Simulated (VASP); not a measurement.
**PbF2: single point with LDA**

The system is PbF2.

```
Pb F
1.0
     0.00000    2.96985    2.94015
     2.96985    0.00000    2.94015
     2.96985    2.96985    0.00000
Pb F
1 2
Direct
  0.00000 0.00000 0.00000
  0.25000 0.25000 0.25000
  0.75000 0.75000 0.75000
```

This cell differs from its parent crystal: zz strain of -1 %.

| Property | Result |
| --- | --- |
| Program | VASP 6.6.1 |
| Task | single point |
| Functional | LDA |
| Potentials or basis | VASP PAW LDA potentials, release 64 (Pb_d, F) |
| Cutoff | 600 eV |
| k mesh | 7 × 7 × 7 |
| Occupations | fermi-dirac, width 0.03 eV |
| Spin | no spin polarisation |
| Dipole correction | no |
| Further INCAR settings | ALGO = Normal; EDIFF = 1e-06; NBANDS = 21 |

```
Pressure               : -4.3 GPa
Band gap on the k mesh : 4.22 eV (least direct gap 4.48 eV)
```

Stress tensor (GPa, compression positive):
```
-4.52  0.00  0.00
 0.00 -4.52  0.00
 0.00  0.00 -3.97
```

Levels at points of the mesh, in eV from the valence-band top:
```
           k point  band 10  band 11  band 12  band 13  band 14  band 15  band 16  band 17  band 18  band 19
(0.00, 0.00, 0.00)    -2.53    -2.53    -2.06    -2.06    -1.98     6.54     6.58     6.58    10.26    14.73
```

Run time: 62 s on 1 thread of Intel Xeon 8481C, with other jobs on the host, peak memory 0.2 GiB.

Caveat: the cell differs from its parent crystal (zz strain of -1 %); the cell stands under tension; spin-orbit coupling is left out, which moves the levels of the heavy elements. A k mesh can miss the band edges.
